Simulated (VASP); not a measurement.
# Br (Fm-3m) in VASP: single point with r2SCAN

Aim: the single point of Br with r2SCAN.

All numbers are computed with VASP 6.6.1; they aren't measurements. Logs are shortened: lines on timing, memory, paths and dates and some standing lists are left out, and cuts for length are marked.

## 1. The cell of the first run

Symmetry: Fm-3m, No. 225, cubic system. Conventional cell: a = 4.701 Å, b = 4.701 Å, c = 4.701 Å, α = 90.00°, β = 90.00°, γ = 90.00°. Br (site symmetry m-3m) has 12 Br at 3.32 Å within 4.4 Å.

## 2. Single point, r2SCAN

Input file POSCAR:

```
Br
1.0
    0.0000000000      2.3503977892      2.3503977892
    2.3503977892      0.0000000000      2.3503977892
    2.3503977892      2.3503977892      0.0000000000
Br
1
Direct
    0.0000000000      0.0000000000      0.0000000000
```

Input file INCAR.step1:

```
SYSTEM = Br
  PREC = Accurate
  ENCUT = 550
  ISMEAR = -1
  SIGMA = 0.02
  LREAL = .FALSE.
  LASPH = .TRUE.
  NELM = 120
  NBANDS = 10
  GGA = PE
  ALGO = Normal
  EDIFF = 1E-5
  LWAVE = .TRUE.
  LCHARG = .FALSE.
  GGA_COMPAT = .FALSE.
```

Input file INCAR.step2:

```
SYSTEM = Br
  PREC = Accurate
  ENCUT = 550
  EDIFF = 1E-6
  ISMEAR = -1
  SIGMA = 0.02
  LREAL = .FALSE.
  LASPH = .TRUE.
  NELM = 120
  ALGO = Normal
  ISIF = 2
  LWAVE = .FALSE.
  LCHARG = .FALSE.
  METAGGA = R2SCAN
  LMIXTAU = .TRUE.
  NBANDS = 10
  ISTART = 1
  GGA_COMPAT = .FALSE.
```

Input file KPOINTS:

```
Automatic mesh
0
G
  9 9 9
  0 0 0
```

Potentials or basis: VASP PAW PBE potentials, release 64 (Br).

Started as:

```console
cat potpaw_PBE.64/Br/POTCAR > POTCAR
cp INCAR.step1 INCAR
mpirun -np 1 vasp_std > vasp.out
cp INCAR.step2 INCAR
mpirun -np 1 vasp_std > vasp.out
```

OUTCAR:

```text
SYSTEM = Br
   PREC = Accurate
   ENCUT = 550
   EDIFF = 1E-6
   ISMEAR = -1
   LREAL = .FALSE.
   LASPH = .TRUE.
   NELM = 120
   ISIF = 2
   METAGGA = R2SCAN
   ISTART = 1

 ion  position               nearest neighbor table
   1  0.000  0.000  0.000-

  LATTYP: Found a face centered cubic cell.
 ALAT       =     4.7007955784

  Lattice vectors:

 A1 = (   0.0000000000,   2.3503977892,   2.3503977892)
 A2 = (   2.3503977892,   0.0000000000,   2.3503977892)
 A3 = (   2.3503977892,   2.3503977892,   0.0000000000)

Analysis of symmetry for initial positions (statically):
=====================================================================
 Subroutine PRICEL returns:
 Original cell was already a primitive cell.

 Routine SETGRP: Setting up the symmetry group for a
 face centered cubic supercell.

 Subroutine GETGRP returns: Found 48 space group operations
 (whereof 48 operations were pure point group operations)
 out of a pool of 48 trial point group operations.

The static configuration has the point symmetry O_h .

Analysis of symmetry for dynamics (positions and initial velocities):
=====================================================================
 Subroutine PRICEL returns:
 Original cell was already a primitive cell.

 Routine SETGRP: Setting up the symmetry group for a
 face centered cubic supercell.

 Subroutine GETGRP returns: Found 48 space group operations
 (whereof 48 operations were pure point group operations)
 out of a pool of 48 trial point group operations.

The dynamic configuration has the point symmetry O_h .

 Subroutine INISYM returns: Found 48 space group operations
 (whereof 48 operations are pure point group operations),
 and found     1 'primitive' translations

----------------------------------------------------------------------------------------

                                     Primitive cell

  volume of cell :      25.9689

  direct lattice vectors                    reciprocal lattice vectors
     0.000000000  2.350397789  2.350397789    -0.212729948  0.212729948  0.212729948
     2.350397789  0.000000000  2.350397789     0.212729948 -0.212729948  0.212729948
     2.350397789  2.350397789  0.000000000     0.212729948  0.212729948 -0.212729948

  length of vectors
     3.323964430  3.323964430  3.323964430     0.368459079  0.368459079  0.368459079

[... 79 lines left out ...]
   LREAL  =      F    real-space projection
   EDIFFG = 0.1E-04   stopping-criterion for IOM
   NSW    =      0    number of steps for IOM
   IBRION =     -1    ionic relax: 0-MD 1-quasi-New 2-CG
   NFREE  =      0    steps in history (QN), initial steepest desc. (CG)
   ISIF   =      2    stress and relaxation
   ISYM   =      2    0-nonsym 1-usesym 2-fastsym
   POTIM  = 0.5000    time-step for ionic-motion
   TEBEG  =    0.0;   TEEND  =   0.0 temperature during run
   PSTRESS=    0.0 pullay stress
   NELECT =       7.0000    total number of electrons
   NUPDOWN=      -1.0000    fix difference up-down
   EMIN   =  10.00;   EMAX   =-10.00  energy-range for DOS
   EFERMI =   0.00;   METHOD = LEGACY
   ISMEAR =    -1;   SIGMA  =   0.02  broadening in eV -4-tet -1-fermi 0-gaus
   EFERMI_NEDOS =   21; number of points for ismear=-14 and -15
   IALGO  =     38    algorithm
   IMIX   =      4    mixing-type and parameters
     AMIX     =   0.40;   BMIX     =  1.00
     AMIX_MAG =   1.60;   BMIX_MAG =  1.00
  volume/ion in A,a.u.               =      25.97       175.25
  Fermi-wavevector in a.u.,A,eV,Ry     =   1.057522  1.998427 15.216118  1.118353
  Thomas-Fermi vector in A             =   2.192798
   LORBIT       =      0    0 simple, 1 ext, 2 COOP (PROOUT), +10 PAW based schemes
   METAGGA = R2SCAN    functional components
   LHFCALC =     F    Hartree Fock is set to
   AEXX    =    0.0000 exact exchange contribution
   IVDW    =     0    specifies the selected vdW correction
   LEPSILON=     F    determine dielectric tensor
   LRPA    =     F    only Hartree local field effects (RPA)
 non-spin polarized calculation
  energy-cutoff  :      550.00
  volume of cell :       25.97
 maximum number of plane-waves:       775
 NGX is ok and might be reduce to    28

 number of electron       6.9999999 magnetization

 Free energy of the ion-electron system (eV)
  ---------------------------------------------------
  ext. energy  EPLUGINS =         0.00000000
  ---------------------------------------------------
  free energy    TOTEN  =       -12.55632740 eV

  energy without entropy =      -12.55215139  energy(sigma->0) =      -12.55423940

 E-fermi :   1.3360     XC(G=0):  -9.8200

 val. band max:        1.3310062341   @ k =   0.4444   0.1111   0.0000
 cond. band min:       1.3437974878   @ k =   0.4444   0.2222   0.1111
 fundamental gap:      0.0127912536
 Fermi energy:         1.3359884699

 k-point     1 :       0.0000    0.0000    0.0000
  band No.  band energies     occupation
      1     -14.5874      2.00000
      2       2.2274      0.00000
      3       2.2274      0.00000
      4       2.2274      0.00000
      5      10.4350      0.00000
      6      14.6471      0.00000
      7      14.6471      0.00000
      8      14.6471      0.00000
      9      18.9427      0.00000
     10      19.0194      0.00000
[... 287 lines left out ...]
 k-point    24 :       0.4444    0.4444    0.0000
  band No.  band energies     occupation
      1     -12.6809      2.00000
      2      -2.7317      2.00000
      3       0.2344      2.00000
      4       0.2344      2.00000
      5       8.7010      0.00000
      6       9.9010      0.00000
      7      21.0937      0.00000
      8      22.3526      0.00000
      9      22.3526      0.00000
     10      22.4822      0.00000

 [... further k-points ...]

------------------------ aborting loop because EDIFF is reached ----------------------------------------

  FORCE on cell =-STRESS in cart. coord.  units (eV):
  Direction    XX          YY          ZZ          XY          YZ          ZX
  --------------------------------------------------------------------------------------
  -------------------------------------------------------------------------------------
  Total       -0.0027961     -0.0027961     -0.0027961     -0.0000000     -0.0000000     -0.0000000
  in kB       -0.1725055     -0.1725055     -0.1725055     -0.0000000     -0.0000000     -0.0000000
  external PRESSURE =      -0.1725055 kB  Pullay stress =       0.0000000 kB

 VOLUME and BASIS-vectors are now :
 -----------------------------------------------------------------------------
  energy-cutoff  :      550.00
  volume of cell :       25.97
      direct lattice vectors                 reciprocal lattice vectors
     0.000000000  2.350397789  2.350397789    -0.212729948  0.212729948  0.212729948
     2.350397789  0.000000000  2.350397789     0.212729948 -0.212729948  0.212729948
     2.350397789  2.350397789  0.000000000     0.212729948  0.212729948 -0.212729948

 POSITION                                       TOTAL-FORCE (eV/Angst)
 -----------------------------------------------------------------------------------
      0.00000      0.00000      0.00000         0.000000      0.000000      0.000000
 -----------------------------------------------------------------------------------
    total drift:                                0.000000      0.000000      0.000000

  FREE ENERGIE OF THE ION-ELECTRON SYSTEM (eV)
  ---------------------------------------------------
  free  energy   TOTEN  =       -12.5563273995 eV

  energy  without entropy=      -12.5521513914  energy(sigma->0) =      -12.55423940
```

Run time: 51 s. Hardware: 1 thread of Intel Xeon 8481C, shared host; peak memory 0.16 GiB.

What came out:

```
Free energy            : -12.5563 eV
Pressure               : 0.0 GPa
Band gap on the k mesh : zero (an odd number of electrons rules out a gap without spin polarisation)
```

Levels at points of the mesh, in eV from the Fermi level:
| k point | band 1 | band 2 | band 3 | band 4 | band 5 | band 6 | band 7 | band 8 | band 9 |
| --- | --- | --- | --- | --- | --- | --- | --- | --- | --- |
| (0.00, 0.00, 0.00) | -15.92 | 0.89 | 0.89 | 0.89 | 9.10 | 13.31 | 13.31 | 13.31 | 17.61 |

Caveat: the PAW data sets were made with another functional, which shifts forces and pressure a little; an odd number of electrons without spin polarisation forces a metal; a magnetic or distorted state may lie lower.
